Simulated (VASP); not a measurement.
**SrErAs3: single point with PBE**

SrErAs3:

```
Sr Er As
1.0
     5.35592    0.00000    0.00000
     0.00000    5.35592    0.00000
     0.00000    0.00000    5.35592
Sr Er As
1 1 3
Direct
  0.00000 0.00000 0.00000
  0.50000 0.50000 0.50000
  0.00000 0.50000 0.50000
  0.50000 0.00000 0.50000
  0.50000 0.50000 0.00000
```

```json
{"Program": "VASP 6.6.1", "Task": "single point", "Functional": "PBE", "Potentials or basis": "VASP PAW PBE potentials, release 64 (Sr_sv, Er, As)", "Cutoff": "600 eV", "k mesh": "8 × 8 × 8", "Occupations": "gaussian, width 0.1 eV", "Spin": "no spin polarisation"}
```

The pressure is -2.0 GPa and the band gap on the k mesh is zero (an odd number of electrons rules out a gap without spin polarisation).

Levels at points of the mesh, in eV from the Fermi level:
```csv
k point,band 20,band 21,band 22,band 23,band 24,band 25,band 26,band 27,band 28,band 29
"(0.00, 0.00, 0.00)",-0.56,-0.08,0.33,0.33,0.33,1.57,1.57,1.57,1.70,2.11
"(0.50, 0.00, 0.00)",-0.57,-0.19,-0.19,-0.14,-0.09,-0.02,1.17,1.17,2.77,3.35
"(0.50, 0.50, 0.00)",-0.25,-0.25,-0.21,-0.09,-0.02,-0.02,0.15,1.15,3.32,3.85
"(0.50, 0.50, 0.50)",-0.29,-0.21,-0.21,-0.21,-0.11,1.35,1.35,1.35,1.80,3.48
```

Run time: 13 min on 1 thread of Intel Xeon 8481C, with other jobs on the host, peak memory 0.5 GiB.

Caveat: spin-orbit coupling is left out, which moves the levels of the heavy elements; an odd number of electrons without spin polarisation forces a metal; a magnetic or distorted state may lie lower; semilocal functionals describe open f shells poorly, which spoils levels, moments and volumes. Spin polarisation is off, so any magnetic state and its effect on volume and gap are missing.
